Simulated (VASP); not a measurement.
# Na16F (a cell with a defect) in VASP: a series of runs, part 2 of 2

VASP 6.6.1. The steps go on from the part before.

### Step 3. Single point, PBE

The input, INCAR:

```
PREC = Accurate
ENCUT = 520
EDIFF = 1E-7
ISMEAR = 0
SIGMA = 0.15
LREAL = Auto
LASPH = T
NELM = 100
ALGO = Normal
ISIF = 2
LWAVE = F
LCHARG = F
GGA = PE
NBANDS = 74
```

The input, KPOINTS:

```
regular mesh
0
Gamma
  2 2 2
```

The input, POSCAR:

```
Na16F
1.0
    8.4600000000      0.0000000000      0.0000000000
    0.0000000000      8.4600000000      0.0000000000
    0.0000000000      0.0000000000      8.4600000000
Na F
16 1
Direct
    0.0001286052      0.0147131206      0.0389433806
    0.5000125296     -0.0165739953      0.0037059102
    0.0000732861      0.5089820331     -0.0080476359
    0.0001375887      0.0176925532      0.4740809693
    0.2541841608      0.2552661939      0.2465167849
    0.5000673759      0.5066111111     -0.0152277778
    0.5000560284     -0.0041087470      0.4987152482
    0.7460562648      0.2554046099      0.2465209220
   -0.0000427896      0.4845917258      0.4991524823
    0.2586550827      0.7300354610      0.2573094563
    0.2528704492      0.2405392435      0.7583667849
    0.4999977541      0.4946137116      0.5182126478
    0.7414743499      0.7299904255      0.2573352246
    0.7472147754      0.2406001182      0.7583509456
    0.2409446809      0.7609940898      0.7436106383
    0.7590996454      0.7609920804      0.7436033097
    0.0000369976      0.1736646572      0.2578938534
```

Potentials or basis: VASP PAW PBE potentials, release 64 (Na_pv, F).

On the command line:

```
$ cat potpaw_PBE.64/Na_pv/POTCAR potpaw_PBE.64/F/POTCAR > POTCAR
$ mpirun -np 1 vasp_std > vasp.out
```

OUTCAR:

```text
PREC = Accurate
   ENCUT = 520
   EDIFF = 1E-7
   ISMEAR = 0
   LREAL = Auto
   LASPH = T
   NELM = 100
   ISIF = 2
   GGA = PE

 ion  position               nearest neighbor table
   1  0.000  0.015  0.039-  17 2.29
   2  0.500  0.983  0.004-
   3  0.000  0.509  0.992-
   4  0.000  0.018  0.474-  17 2.26
   5  0.254  0.255  0.247-  17 2.26
   6  0.500  0.507  0.985-
   7  0.500  0.996  0.499-
   8  0.746  0.255  0.247-  17 2.26
   9  1.000  0.485  0.499-
  10  0.259  0.730  0.257-
  11  0.253  0.241  0.758-
  12  0.500  0.495  0.518-
  13  0.741  0.730  0.257-
  14  0.747  0.241  0.758-
  15  0.241  0.761  0.744-
  16  0.759  0.761  0.744-
  17  0.000  0.174  0.258-   4 2.26   8 2.26   5 2.26   1 2.29

  LATTYP: Found a simple cubic cell.
 ALAT       =     8.4600000000

  Lattice vectors:

 A1 = (   8.4600000000,   0.0000000000,   0.0000000000)
 A2 = (   0.0000000000,   8.4600000000,   0.0000000000)
 A3 = (   0.0000000000,   0.0000000000,   8.4600000000)

Analysis of symmetry for initial positions (statically):
=====================================================================
 Subroutine PRICEL returns:
 Original cell was already a primitive cell.

 Routine SETGRP: Setting up the symmetry group for a
 simple cubic supercell.

 Subroutine GETGRP returns: Found  1 space group operations
 (whereof  1 operations were pure point group operations)
 out of a pool of 48 trial point group operations.

The static configuration has the point symmetry C_1 .

Analysis of symmetry for dynamics (positions and initial velocities):
=====================================================================
 Subroutine PRICEL returns:
 Original cell was already a primitive cell.

 Routine SETGRP: Setting up the symmetry group for a
 simple cubic supercell.

 Subroutine GETGRP returns: Found  1 space group operations
 (whereof  1 operations were pure point group operations)
 out of a pool of 48 trial point group operations.

The dynamic configuration has the point symmetry C_1 .

 Subroutine INISYM returns: Found  1 space group operations
 (whereof  1 operations are pure point group operations),
 and found     1 'primitive' translations

----------------------------------------------------------------------------------------

                                     Primitive cell

  volume of cell :     605.4957

  direct lattice vectors                    reciprocal lattice vectors
     8.460000000  0.000000000  0.000000000     0.118203310  0.000000000  0.000000000
     0.000000000  8.460000000  0.000000000     0.000000000  0.118203310  0.000000000
     0.000000000  0.000000000  8.460000000     0.000000000  0.000000000  0.118203310

  length of vectors
     8.460000000  8.460000000  8.460000000     0.118203310  0.118203310  0.118203310

  position of ions in fractional coordinates (direct lattice)
     0.000128605  0.014713121  0.038943381
[... 60 lines left out ...]

 Found      8 irreducible k-points:

 Following reciprocal coordinates:
            Coordinates               Weight
  0.000000  0.000000  0.000000      1.000000
  0.500000  0.000000  0.000000      1.000000
  0.000000  0.500000  0.000000      1.000000
  0.000000  0.000000  0.500000      1.000000
  0.500000  0.500000  0.000000      1.000000
  0.000000  0.500000  0.500000      1.000000
  0.500000  0.000000  0.500000      1.000000
  0.500000  0.500000  0.500000      1.000000
   k-points           NKPTS =      8   k-points in BZ     NKDIM =      8   number of bands    NBANDS=     74
   number of dos      NEDOS =    301   number of ions     NIONS =     17
   total plane-waves  NPLWV = 262144
   dimension x,y,z NGX =    64 NGY =   64 NGZ =   64
   dimension x,y,z NGXF=   128 NGYF=  128 NGZF=  128
   ions per type =              16   1
   NGX,Y,Z   is equivalent  to a cutoff of  12.58, 12.58, 12.58 a.u.
   NGXF,Y,Z  is equivalent  to a cutoff of  25.15, 25.15, 25.15 a.u.
 SYSTEM =  unknown system
   PREC   = accura    normal or accurate (medium, high low for compatibility)
   ISTART =      0    job   : 0-new  1-cont  2-samecut
   ICHARG =      2    charge: 1-file 2-atom 10-const
   ISPIN  =      1    spin polarized calculation?
   LNONCOLLINEAR =      F non collinear calculations
   LSORBIT =      F    spin-orbit coupling
   LASPH  =      T    aspherical Exc in radial PAW
   ENCUT  =  520.0 eV  38.22 Ry    6.18 a.u.  15.73 15.73 15.73*2*pi/ulx,y,z
   NELM   =    100;   NELMIN=  2; NELMDL= -5     # of ELM steps
   EDIFF  = 0.1E-06   stopping-criterion for ELM
   LREAL  =      T    real-space projection
   EDIFFG = 0.1E-05   stopping-criterion for IOM
   NSW    =      0    number of steps for IOM
   IBRION =     -1    ionic relax: 0-MD 1-quasi-New 2-CG
   NFREE  =      0    steps in history (QN), initial steepest desc. (CG)
   ISIF   =      2    stress and relaxation
   ISYM   =      2    0-nonsym 1-usesym 2-fastsym
   POTIM  = 0.5000    time-step for ionic-motion
   TEBEG  =    0.0;   TEEND  =   0.0 temperature during run
   PSTRESS=    0.0 pullay stress
   NELECT =     119.0000    total number of electrons
   NUPDOWN=      -1.0000    fix difference up-down
   EMIN   =  10.00;   EMAX   =-10.00  energy-range for DOS
   EFERMI =   0.00;   METHOD = LEGACY
   ISMEAR =     0;   SIGMA  =   0.15  broadening in eV -4-tet -1-fermi 0-gaus
   EFERMI_NEDOS =   21; number of points for ismear=-14 and -15
   IALGO  =     38    algorithm
   IMIX   =      4    mixing-type and parameters
     AMIX     =   0.40;   BMIX     =  1.00
     AMIX_MAG =   1.60;   BMIX_MAG =  1.00
  volume/ion in A,a.u.               =      35.62       240.36
  Fermi-wavevector in a.u.,A,eV,Ry     =   0.951817  1.798673 12.326274  0.905956
  Thomas-Fermi vector in A             =   2.080322
   LORBIT       =      0    0 simple, 1 ext, 2 COOP (PROOUT), +10 PAW based schemes
   GGA     = PE    functional components
   LHFCALC =     F    Hartree Fock is set to
   AEXX    =    0.0000 exact exchange contribution
   IVDW    =     0    specifies the selected vdW correction
   LEPSILON=     F    determine dielectric tensor
   LRPA    =     F    only Hartree local field effects (RPA)
 non-spin polarized calculation
 Gauss-broadening in eV      SIGMA  =   0.15
  energy-cutoff  :      520.00
  volume of cell :      605.50
 maximum number of plane-waves:     16384
 NGX is ok and might be reduce to    64

 number of electron     118.9999985 magnetization

 Free energy of the ion-electron system (eV)
  ---------------------------------------------------
  ext. energy  EPLUGINS =         0.00000000
  ---------------------------------------------------
  free energy    TOTEN  =       -27.27956173 eV

  energy without entropy =      -27.09860198  energy(sigma->0) =      -27.18908186

 E-fermi :   0.2453     XC(G=0):  -6.5037

 val. band max:       -0.0370248407   @ k =   0.5000   0.0000   0.0000
 cond. band min:       0.2621491949   @ k =   0.0000   0.5000   0.5000
 fundamental gap:      0.2991740357
 Fermi energy:         0.2453334987

 k-point     1 :       0.0000    0.0000    0.0000
  band No.  band energies     occupation
      1     -24.7410      2.00000
      2     -24.7284      2.00000
      3     -24.7242      2.00000
      4     -24.7154      2.00000
      5     -24.6990      2.00000
      6     -24.6973      2.00000
[... 581 lines left out ...]
     70       2.5791      0.00000
     71       2.6062      0.00000
 [bands above 71 left out]

------------------------ aborting loop because EDIFF is reached ----------------------------------------

  FORCE on cell =-STRESS in cart. coord.  units (eV):
  Direction    XX          YY          ZZ          XY          YZ          ZX
  --------------------------------------------------------------------------------------
  -------------------------------------------------------------------------------------
  Total       -0.5578731     -0.3587725     -0.3997680     -0.0006340     -0.2056386      0.0005288
  in kB       -1.4761651     -0.9493331     -1.0578095     -0.0016777     -0.5441318      0.0013992
  external PRESSURE =      -1.1611026 kB  Pullay stress =       0.0000000 kB

 VOLUME and BASIS-vectors are now :
 -----------------------------------------------------------------------------
  energy-cutoff  :      520.00
  volume of cell :      605.50
      direct lattice vectors                 reciprocal lattice vectors
     8.460000000  0.000000000  0.000000000     0.118203310  0.000000000  0.000000000
     0.000000000  8.460000000  0.000000000     0.000000000  0.118203310  0.000000000
     0.000000000  0.000000000  8.460000000     0.000000000  0.000000000  0.118203310

 POSITION                                       TOTAL-FORCE (eV/Angst)
 -----------------------------------------------------------------------------------
      0.00109      0.12447      0.32946        -0.000576     -0.016963     -0.014099
      4.23011      8.31978      0.03135         0.000394      0.004355      0.005818
      0.00062      4.30599      8.39192         0.000071      0.006123     -0.001105
      0.00116      0.14968      4.01073        -0.000501     -0.011318      0.007433
      2.15040      2.15955      2.08553        -0.006991      0.008056      0.000631
      4.23057      4.28593      8.33117        -0.000208     -0.006341     -0.003842
[... 9 lines left out ...]
      6.42198      6.43799      6.29088        -0.006593      0.005417      0.005021
      0.00031      1.46920      2.18178         0.001788     -0.044692     -0.024900
 -----------------------------------------------------------------------------------
    total drift:                                0.000397      0.003274      0.001172

  FREE ENERGIE OF THE ION-ELECTRON SYSTEM (eV)
  ---------------------------------------------------
  free  energy   TOTEN  =       -27.2795617303 eV

  energy  without entropy=      -27.0986019799  energy(sigma->0) =      -27.18908186
```

Wall time 9 min (1 thread of Intel Xeon 8481C, shared host); peak memory 0.65 GiB.

What came out:

- Free energy: -27.2796 eV
- Pressure: -0.1 GPa
- Largest force: 0.053 eV/Å
- Band gap on the k mesh: zero (an odd number of electrons rules out a gap without spin polarisation)

Forces on the atoms (eV/Å):
```
Na  -0.001 -0.017 -0.014
Na   0.000  0.004  0.006
Na   0.000  0.006 -0.001
Na  -0.001 -0.011  0.007
Na  -0.007  0.008  0.001
Na   0.000 -0.006 -0.004
Na   0.000  0.000 -0.004
Na   0.005  0.007  0.000
Na   0.001  0.040  0.035
Na   0.001 -0.003 -0.001
Na  -0.004  0.005 -0.007
Na   0.000 -0.001  0.005
Na  -0.001 -0.002 -0.002
Na   0.004  0.004 -0.006
Na   0.007  0.005  0.005
Na  -0.007  0.005  0.005
F    0.002 -0.045 -0.025
```

Caveat: the k points lie up to 0.37 Å⁻¹ apart, too coarse for converged energies and pressures of a metal.

The gap in the log of VASP goes by the Fermi energy; the results here count the filled bands.